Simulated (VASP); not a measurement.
# SrMo (Cmcm) in VASP: further runs

SrMo is run at these levels: PBE; tasks: single point, relaxation of cell and atoms.

All numbers are computed with VASP 6.6.1; they aren't measurements. Logs are shortened: lines on timing, memory, paths and dates and some standing lists are left out, and cuts for length are marked.

## 1. The cell of the first run

It takes space group Cmcm (No. 63, orthorhombic). The conventional cell has a = 5.538 Å, b = 11.934 Å, c = 3.625 Å, α = 90.00°, β = 90.00°, γ = 90.00°. Sr (site symmetry m2m) has 7 Mo at 3.43 to 3.69 Å and 8 Sr at 3.62 to 4.23 Å within 4.5 Å. Mo (site symmetry m2m) has 2 Mo at 2.37 Å within 3.1 Å.

## 2. Single point, PBE

INCAR

```
SYSTEM = SrMo
PREC = Accurate
ENCUT = 520
EDIFF = 1E-6
ISMEAR = 0
SIGMA = 0.1
LREAL = .False.
LASPH = .True.
NELM = 80
ALGO = Normal
ISIF = 2
LWAVE = .False.
LCHARG = .False.
GGA = PE
NBANDS = 32
```

KPOINTS

```
regular mesh
0
Gamma
  4 4 6
  0 0 0
```

POSCAR

```
SrMo
1.0
    2.7691966855     -5.9670373565      0.0000000000
    2.7691966855      5.9670373565      0.0000000000
    0.0000000000      0.0000000000      3.6245504169
Sr Mo
2 2
Direct
    0.6399386468      0.3600613532      0.7500000000
    0.3600613532      0.6399386468      0.2500000000
    0.9360744076      0.0639255924      0.7500000000
    0.0639255924      0.9360744076      0.2500000000
```

Potentials or basis: VASP PAW PBE potentials, release 64 (Sr_sv, Mo_sv).

Launch:

```console
$ cat potpaw_PBE.64/Sr_sv/POTCAR potpaw_PBE.64/Mo_sv/POTCAR > POTCAR
$ mpirun -np 1 vasp_std > vasp.out
```

OUTCAR:

```text
SYSTEM = SrMo
   PREC = Accurate
   ENCUT = 520
   EDIFF = 1E-6
   ISMEAR = 0
   LREAL = .False.
   LASPH = .True.
   NELM = 80
   ISIF = 2
   GGA = PE

 ion  position               nearest neighbor table
   1  0.640  0.360  0.750-   4 3.43   4 3.43   4 3.43   4 3.43   3 3.53   3 3.69   3 3.69   2 3.80
                             2 3.80   2 4.23   2 4.23   2 4.23   2 4.23
   2  0.360  0.640  0.250-   3 3.43   3 3.43   3 3.43   3 3.43   4 3.53   4 3.69   4 3.69   1 3.80
                             1 3.80   1 4.23   1 4.23   1 4.23   1 4.23
   3  0.936  0.064  0.750-   4 2.37   4 2.37   2 3.43   2 3.43   2 3.43   2 3.43   1 3.53   1 3.69
                             1 3.69
   4  0.064  0.936  0.250-   3 2.37   3 2.37   1 3.43   1 3.43   1 3.43   1 3.43   2 3.53   2 3.69
                             2 3.69

  LATTYP: Found a base centered orthorhombic cell.
 ALAT       =     5.5383933710
 B/A-ratio  =     2.1547900110
 C/A-ratio  =     0.6544407690

  Lattice vectors:

 A1 = (   2.7691966855,  -5.9670373565,   0.0000000000)
 A2 = (   2.7691966855,   5.9670373565,   0.0000000000)
 A3 = (   0.0000000000,   0.0000000000,   3.6245504169)

Analysis of symmetry for initial positions (statically):
=====================================================================
 Subroutine PRICEL returns:
 Original cell was already a primitive cell.

 Routine SETGRP: Setting up the symmetry group for a
 base centered orthorhombic supercell.

 Subroutine GETGRP returns: Found  8 space group operations
 (whereof  4 operations were pure point group operations)
 out of a pool of  8 trial point group operations.

The static configuration has the point symmetry C_2h.
 The point group associated with its full space group is D_2h.

Analysis of symmetry for dynamics (positions and initial velocities):
=====================================================================
 Subroutine PRICEL returns:
 Original cell was already a primitive cell.

 Routine SETGRP: Setting up the symmetry group for a
 base centered orthorhombic supercell.

 Subroutine GETGRP returns: Found  8 space group operations
 (whereof  4 operations were pure point group operations)
 out of a pool of  8 trial point group operations.

The dynamic configuration has the point symmetry C_2h.
 The point group associated with its full space group is D_2h.

 Subroutine INISYM returns: Found  8 space group operations
 (whereof  4 operations are pure point group operations),
 and found     1 'primitive' translations

----------------------------------------------------------------------------------------

                                     Primitive cell

  volume of cell :     119.7834

  direct lattice vectors                    reciprocal lattice vectors
     2.769196685 -5.967037356  0.000000000     0.180557778 -0.083793677  0.000000000
     2.769196685  5.967037356  0.000000000     0.180557778  0.083793677  0.000000000
     0.000000000  0.000000000  3.624550417     0.000000000  0.000000000  0.275896286

  length of vectors
     6.578296519  6.578296519  3.624550417     0.199053991  0.199053991  0.275896286

  position of ions in fractional coordinates (direct lattice)
     0.639938647  0.360061353  0.750000000
     0.360061353  0.639938647  0.250000000
     0.936074408  0.063925592  0.750000000
     0.063925592  0.936074408  0.250000000

  ion indices of the primitive-cell ions
   primitive index   ion index
                 1           1
                 2           2
                 3           3
                 4           4

----------------------------------------------------------------------------------------

 KPOINTS: regular mesh

Automatic generation of k-mesh.
 Grid dimensions read from file:
 generate k-points for:    4    4    6

 Generating k-lattice:

  Cartesian coordinates                     Fractional coordinates (reciprocal lattice)
     0.045139444 -0.020948419  0.000000000     0.250000000  0.000000000  0.000000000
     0.045139444  0.020948419  0.000000000     0.000000000  0.250000000  0.000000000
     0.000000000  0.000000000  0.045982714     0.000000000  0.000000000  0.166666667

  Length of vectors
     0.049763498  0.049763498  0.045982714

  Shift w.r.t. Gamma in fractional coordinates (k-lattice)
     0.000000000  0.000000000  0.000000000

 Subroutine IBZKPT returns following result:
 ===========================================

 Found     28 irreducible k-points:

 Following reciprocal coordinates:
            Coordinates               Weight
  0.000000  0.000000  0.000000      1.000000
  0.250000 -0.000000  0.000000      4.000000
  0.500000 -0.000000  0.000000      2.000000
  0.250000  0.250000  0.000000      2.000000
  0.500000  0.250000  0.000000      4.000000
 -0.250000  0.250000  0.000000      2.000000
[... 16 lines left out ...]
  0.250000 -0.000000  0.500000      4.000000
  0.500000 -0.000000  0.500000      2.000000
 [... further k-points ...]
   k-points           NKPTS =     28   k-points in BZ     NKDIM =     28   number of bands    NBANDS=     32
   number of dos      NEDOS =    301   number of ions     NIONS =      4
   total plane-waves  NPLWV =  70000
   dimension x,y,z NGX =    50 NGY =   50 NGZ =   28
   dimension x,y,z NGXF=   100 NGYF=  100 NGZF=   56
   ions per type =               2   2
   NGX,Y,Z   is equivalent  to a cutoff of  12.64, 12.64, 12.84 a.u.
   NGXF,Y,Z  is equivalent  to a cutoff of  25.27, 25.27, 25.69 a.u.
 SYSTEM =  SrMo
   PREC   = accura    normal or accurate (medium, high low for compatibility)
   ISTART =      0    job   : 0-new  1-cont  2-samecut
   ICHARG =      2    charge: 1-file 2-atom 10-const
   ISPIN  =      1    spin polarized calculation?
   LNONCOLLINEAR =      F non collinear calculations
   LSORBIT =      F    spin-orbit coupling
   LASPH  =      T    aspherical Exc in radial PAW
   ENCUT  =  520.0 eV  38.22 Ry    6.18 a.u.  12.23 12.23  6.74*2*pi/ulx,y,z
   NELM   =     80;   NELMIN=  2; NELMDL= -5     # of ELM steps
   EDIFF  = 0.1E-05   stopping-criterion for ELM
   LREAL  =      F    real-space projection
   EDIFFG = 0.1E-04   stopping-criterion for IOM
   NSW    =      0    number of steps for IOM
   IBRION =     -1    ionic relax: 0-MD 1-quasi-New 2-CG
   NFREE  =      0    steps in history (QN), initial steepest desc. (CG)
   ISIF   =      2    stress and relaxation
   ISYM   =      2    0-nonsym 1-usesym 2-fastsym
   POTIM  = 0.5000    time-step for ionic-motion
   TEBEG  =    0.0;   TEEND  =   0.0 temperature during run
   PSTRESS=    0.0 pullay stress
   NELECT =      48.0000    total number of electrons
   NUPDOWN=      -1.0000    fix difference up-down
   EMIN   =  10.00;   EMAX   =-10.00  energy-range for DOS
   EFERMI =   0.00;   METHOD = LEGACY
   ISMEAR =     0;   SIGMA  =   0.10  broadening in eV -4-tet -1-fermi 0-gaus
   EFERMI_NEDOS =   21; number of points for ismear=-14 and -15
   IALGO  =     38    algorithm
   IMIX   =      4    mixing-type and parameters
     AMIX     =   0.40;   BMIX     =  1.00
     AMIX_MAG =   1.60;   BMIX_MAG =  1.00
  volume/ion in A,a.u.               =      29.95       202.08
  Fermi-wavevector in a.u.,A,eV,Ry     =   1.206951  2.280807 19.820028  1.456731
  Thomas-Fermi vector in A             =   2.342603
   LORBIT       =      0    0 simple, 1 ext, 2 COOP (PROOUT), +10 PAW based schemes
   GGA     = PE    functional components
   LHFCALC =     F    Hartree Fock is set to
   AEXX    =    0.0000 exact exchange contribution
   IVDW    =     0    specifies the selected vdW correction
   LEPSILON=     F    determine dielectric tensor
   LRPA    =     F    only Hartree local field effects (RPA)
 non-spin polarized calculation
 Gauss-broadening in eV      SIGMA  =   0.10
  energy-cutoff  :      520.00
  volume of cell :      119.78
 maximum number of plane-waves:      3254
 NGX is ok and might be reduce to    50

 number of electron      47.9999998 magnetization

 Free energy of the ion-electron system (eV)
  ---------------------------------------------------
  ext. energy  EPLUGINS =         0.00000000
  ---------------------------------------------------
  free energy    TOTEN  =       -22.13394009 eV

  energy without entropy =      -22.11676394  energy(sigma->0) =      -22.12535202

 E-fermi :   4.4761     XC(G=0):  -9.5253

 val. band max:        4.4744094038   @ k =   0.2500  -0.0000   0.0000
 cond. band min:       4.4777985582   @ k =   0.0000   0.0000   0.1667
 fundamental gap:      0.0033891544
 Fermi energy:         4.4761232234

 k-point     1 :       0.0000    0.0000    0.0000
  band No.  band energies     occupation
      1     -56.0304      2.00000
      2     -55.5316      2.00000
      3     -30.9663      2.00000
      4     -30.9314      2.00000
      5     -30.7362      2.00000
      6     -30.4117      2.00000
[... 24 lines left out ...]
     31       7.2277      0.00000
     32       7.3524      0.00000

 k-point     2 :       0.2500   -0.0000    0.0000
  band No.  band energies     occupation
      1     -56.0304      2.00000
      2     -55.5316      2.00000
      3     -30.9668      2.00000
      4     -30.9351      2.00000
      5     -30.7362      2.00000
      6     -30.4120      2.00000
[... 24 lines left out ...]
     31       7.5817      0.00000
     32       7.6375      0.00000

 k-point     3 :       0.5000   -0.0000    0.0000
  band No.  band energies     occupation
      1     -56.0304      2.00000
      2     -55.5316      2.00000
      3     -30.9665      2.00000
      4     -30.9395      2.00000
      5     -30.7362      2.00000
      6     -30.4124      2.00000
[... 24 lines left out ...]
     31       7.3617      0.00000
     32       7.7719      0.00000

 k-point     4 :       0.2500    0.2500    0.0000
  band No.  band energies     occupation
      1     -56.0304      2.00000
      2     -55.5316      2.00000
      3     -30.9667      2.00000
      4     -30.9393      2.00000
      5     -30.7362      2.00000
      6     -30.4124      2.00000
[... 654 lines left out ...]
     31       7.5762      0.00000
     32       7.5762      0.00000

 k-point    23 :       0.2500   -0.0000    0.5000
  band No.  band energies     occupation
      1     -55.7813      2.00000
      2     -55.7813      2.00000
      3     -30.9117      2.00000
      4     -30.9117      2.00000
      5     -30.7597      2.00000
      6     -30.7597      2.00000
[... 24 lines left out ...]
     31       7.3445      0.00000
     32       7.3445      0.00000

 k-point    24 :       0.5000   -0.0000    0.5000
  band No.  band energies     occupation
      1     -55.7813      2.00000
      2     -55.7813      2.00000
      3     -30.9092      2.00000
      4     -30.9092      2.00000
      5     -30.7622      2.00000
      6     -30.7622      2.00000
[... 24 lines left out ...]
     31       6.8603      0.00000
     32       6.8603      0.00000

 [... further k-points ...]

------------------------ aborting loop because EDIFF is reached ----------------------------------------

  FORCE on cell =-STRESS in cart. coord.  units (eV):
  Direction    XX          YY          ZZ          XY          YZ          ZX
  --------------------------------------------------------------------------------------
  -------------------------------------------------------------------------------------
  Total        0.0794976      0.1936263      0.2133474      0.0000000      0.0000000      0.0000000
  in kB        1.0633293      2.5898714      2.8536530      0.0000000      0.0000000      0.0000000
  external PRESSURE =       2.1689512 kB  Pullay stress =       0.0000000 kB

 VOLUME and BASIS-vectors are now :
 -----------------------------------------------------------------------------
  energy-cutoff  :      520.00
  volume of cell :      119.78
      direct lattice vectors                 reciprocal lattice vectors
     2.769196685 -5.967037356  0.000000000     0.180557778 -0.083793677  0.000000000
     2.769196685  5.967037356  0.000000000     0.180557778  0.083793677  0.000000000
     0.000000000  0.000000000  3.624550417     0.000000000  0.000000000  0.275896286

 POSITION                                       TOTAL-FORCE (eV/Angst)
 -----------------------------------------------------------------------------------
      2.76920     -1.67004      2.71841         0.000000      0.005120      0.000000
      2.76920      1.67004      0.90614         0.000000     -0.005120      0.000000
      2.76920     -5.20414      2.71841         0.000000      0.071328     -0.000000
      2.76920      5.20414      0.90614         0.000000     -0.071328      0.000000
 -----------------------------------------------------------------------------------
    total drift:                                0.000000      0.000000      0.000000

  FREE ENERGIE OF THE ION-ELECTRON SYSTEM (eV)
  ---------------------------------------------------
  free  energy   TOTEN  =       -22.1339400915 eV

  energy  without entropy=      -22.1167639400  energy(sigma->0) =      -22.12535202
```

Wall time 3.3 min (1 thread of Intel Xeon 8259CL, shared host); peak memory 0.3 GiB.

Results:

* Free energy: -22.1339 eV
* Pressure: 0.2 GPa
* Largest force: 0.071 eV/Å
* Band gap on the k mesh: zero (bands 24 and 25 overlap by 0.31 eV)

Forces on the atoms (eV/Å):
```
Sr   0.000  0.005  0.000
Sr   0.000 -0.005  0.000
Mo   0.000  0.071  0.000
Mo   0.000 -0.071  0.000
```

Levels at points of the mesh, in eV from the Fermi level:
| k point | band 20 | band 21 | band 22 | band 23 | band 24 | band 25 | band 26 | band 27 | band 28 | band 29 |
| --- | --- | --- | --- | --- | --- | --- | --- | --- | --- | --- |
| (0.00, 0.00, 0.00) | -1.82 | -1.19 | -1.18 | -0.96 | -0.10 | 0.22 | 0.26 | 1.45 | 1.81 | 2.49 |
| (0.50, 0.00, 0.00) | -1.81 | -1.67 | -1.29 | -1.25 | -1.09 | 0.24 | 0.78 | 1.23 | 1.32 | 2.21 |
| (0.50, 0.50, 0.00) | -2.33 | -1.79 | -1.52 | -1.22 | 0.28 | 0.35 | 1.05 | 1.43 | 1.54 | 1.93 |
| (0.00, 0.00, 0.50) | -1.91 | -1.19 | -1.19 | -0.47 | -0.47 | 0.12 | 0.12 | 1.42 | 1.42 | 2.39 |
| (0.50, 0.00, 0.50) | -1.50 | -1.34 | -1.34 | -0.25 | -0.25 | 0.80 | 0.80 | 1.20 | 1.20 | 2.03 |
| (0.50, 0.50, 0.50) | -1.84 | -0.89 | -0.89 | -0.47 | -0.47 | 0.22 | 0.22 | 0.33 | 0.33 | 3.04 |

[end of part 1 of 2]

The gap in the log of VASP goes by the Fermi energy; the results here count the filled bands.